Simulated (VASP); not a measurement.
Input of a VASP 6.6.1 run:

File INCAR:

```
SYSTEM = GaGe4
ALGO = Normal ; DIPOL = 0.5 0.5 0.293
EDIFF = 1E-6 ; ENCUT = 410
GGA = PE ; GGA_COMPAT = .FALSE.
IDIPOL = 3 ; ISIF = 2
ISMEAR = 0 ; LASPH = .TRUE.
LCHARG = .FALSE. ; LDIPOL = .TRUE.
LREAL = .FALSE. ; LWAVE = .FALSE.
NBANDS = 42 ; NELM = 120
NELMDL = -8 ; PREC = Accurate
SIGMA = 0.1
```

File KPOINTS:

```
k-points
0
G
  6 6 1
  0 0 0
```

The input POSCAR:

```
GaGe4
1.0
    4.2304121453      0.0000000000      0.0000000000
   -2.1152060727      3.6636443863      0.0000000000
    0.0000000000      0.0000000000     32.3837941600
Ga Ge
1 4
Direct
    0.0000000000      0.0000000000      0.2933566077
    0.3333333333      0.6666666667      0.2272075581
    0.6666666667      0.3333333333      0.2272075581
    0.3333333333      0.6666666667      0.3595056574
    0.6666666667      0.3333333333      0.3595056574
```

Potentials or basis: VASP PAW PBE potentials, release 64 (Ga_d, Ge_d).

Command:

```console
$ cat potpaw_PBE.64/Ga_d/POTCAR potpaw_PBE.64/Ge_d/POTCAR > POTCAR
$ mpirun -np 1 vasp_std > vasp.out
```

(1) Estimate the largest force.

(2) Predict the band gap on the k mesh.

Results:

(1) 0.005 eV/Å.

(2) zero (an odd number of electrons rules out a gap without spin polarisation).

Caveat: an odd number of electrons without spin polarisation forces a metal; a magnetic or distorted state may lie lower.

The PBE single point behind this (5 atoms in its input) took 2.6 min of wall time on one MPI rank of Intel Xeon 8481C. The host was shared with other jobs.
